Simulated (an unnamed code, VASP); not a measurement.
# Ni in VASP and in the unnamed code

```
Ni
1.0
     3.52387    0.00000    0.00000
     0.00000    3.52387    0.00000
     0.00000    0.00000    3.52387
Ni
4
Direct
  0.00000 0.00000 0.00000
  0.50000 0.50000 0.00000
  0.50000 0.00000 0.50000
  0.00000 0.50000 0.50000
```

Alike in both runs: task single point; functional LDA; k mesh 9 × 9 × 9; occupations fermi-dirac, width 0.1 eV; collinear spin.

|  | VASP | unnamed code |
| --- | --- | --- |
| version | VASP 6.6.1 | unnamed code |
| potentials or method | VASP PAW LDA potentials, release 64 (Ni) | PAW with the unnamed code's default frozen-core files, scalar-relativistic |
| plane-wave cutoff (eV) | 520 | 420 |
| valence electrons in the cell | 40 | 72 |

VASP gave:

| Property | Result |
| --- | --- |
| pressure (GPa) | -17.4 |
| net moment per atom (μB) | 0.58 |
| size of the moment on the site where the two differ most (μB) | 0.58 |

Estimate the unnamed code's values.

pressure (GPa): -17.6; net moment per atom (μB): 0.60; size of the moment on the site where the two differ most (μB): 0.62.

LDA's correlation is that of Perdew and Zunger in VASP and of Perdew and Wang (1992) in the unnamed code. Site moments also hang on the region over which each program counts them. VASP's potentials hold 40 valence electrons a cell and the unnamed code's 72, so a difference there can come from the potentials and not from the codes. The unnamed code's warnings: seeded moment not kept.

Time and hardware:

- unnamed code: 6.9 s of wall time on 2 threads of an Arm Neoverse V2, started by `dft run input.yaml --threads 2 --pin off --max-ram 6144MiB --backend cpu --events-out ev --progress --plain --runs-dir out`.

Each time is that of a single run on a shared host, so it is rough. A time includes anything else that the run computed. The unnamed code was a development build.
